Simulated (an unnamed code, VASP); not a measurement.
**Ti: VASP beside the unnamed code**

```
Ti
1.0
     0.00000    2.33801    1.71680
     2.33801    0.00000    1.71680
     2.33801    2.33801    0.00000
Ti
1
Cartesian
  0.0000 0.0000 0.0000
```

Alike in both runs: task single point; functional PBE; k mesh 20 × 20 × 20; occupations gaussian, width 0.15 eV; no spin polarisation.

|  | VASP | unnamed code |
| --- | --- | --- |
| version | VASP 6.6.1 | unnamed code |
| potentials or method | VASP PAW PBE potentials, release 64 (Ti_sv) | scalar-relativistic, plane waves, PAW |
| plane-wave cutoff (eV) | 520 | 520 |
| valence electrons in the cell | 12 | 12 |

The unnamed code gave:

```
gap on the k mesh at the Fermi level (eV)                     : none
pressure (GPa)                                                : -7.7
traceless stress, the component that is largest in VASP (GPa) : 0.63
```

**Question.** What did VASP give for the same quantities?

**Answer.** gap on the k mesh at the Fermi level (eV): none; pressure (GPa): -7.8; traceless stress, the component that is largest in VASP (GPa): 0.63.

A gap of «none» marks a metal or a gap that the smearing closes.

How long it took:

|  | VASP | unnamed code |
| --- | --- | --- |
| wall time | not given | 16 s |
| run on | 1 core | 1 thread |
| processor | AMD EPYC 9R45 (Zen 5) | Arm Neoverse N1 |
| launch command | `mpirun -np 1 vasp_std > vasp.out` | `dft run input.yaml --threads 1 --pin off --max-ram 2048MiB --backend cpu --events-out ev --progress --plain --runs-dir out` |

Each time is that of a single run on a host shared with other jobs, which can slow it. A time includes anything else that the run computed. The unnamed code was a development build.
